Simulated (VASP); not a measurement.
A run of VASP 6.6.1 is set up as follows.

INCAR

```
  PREC = Accurate
  ENCUT = 500
  EDIFF = 1E-6
  ISMEAR = 1
  SIGMA = 0.1
  LREAL = False
  LASPH = True
  NELM = 120
  ALGO = Normal
  ISIF = 2
  LWAVE = False
  LCHARG = False
  NBANDS = 20
  GGA_COMPAT = False
```

KPOINTS

```
Automatic mesh
0
Gamma
  6 6 3
```

POSCAR

```
NbTe2
1.0
    3.7204640000      0.0000000000      0.0000000000
   -1.8602320000      3.2220160000      0.0000000000
    0.0000000000      0.0000000000      7.1482660000
Nb Te
1 2
Direct
    0.0000000000      0.0000000000      0.0000000000
    0.6666666667      0.3333333333      0.7456320000
    0.3333333333      0.6666666667      0.2473732967
```

Potentials or basis: VASP PAW LDA potentials, release 64 (Nb_sv, Te).

Command:

```bash
$ cat potpaw_LDA.64/Nb_sv/POTCAR potpaw_LDA.64/Te/POTCAR > POTCAR
$ mpirun -np 1 vasp_std > vasp.out
```

Problem. Estimate the band gap on the k mesh.

Solution. Zero (an odd number of electrons rules out a gap without spin polarisation).

Problem. Estimate the pressure.

Solution. -4.0 GPa.

Problem. Estimate the largest force.

Solution. 0.406 eV/Å.

Stress tensor (GPa, compression positive):
```
-4.71  0.00  0.00
 0.00 -4.71  0.00
 0.00  0.00 -2.59
```

Caveat: the cell stands under tension; spin-orbit coupling is left out, which moves the levels of the heavy elements; an odd number of electrons without spin polarisation forces a metal; a magnetic or distorted state may lie lower.

Cost: the LDA single point behind this (3 atoms in its input) took 26 s of wall time on one MPI rank of Intel Xeon 8481C. The host was shared with other jobs.
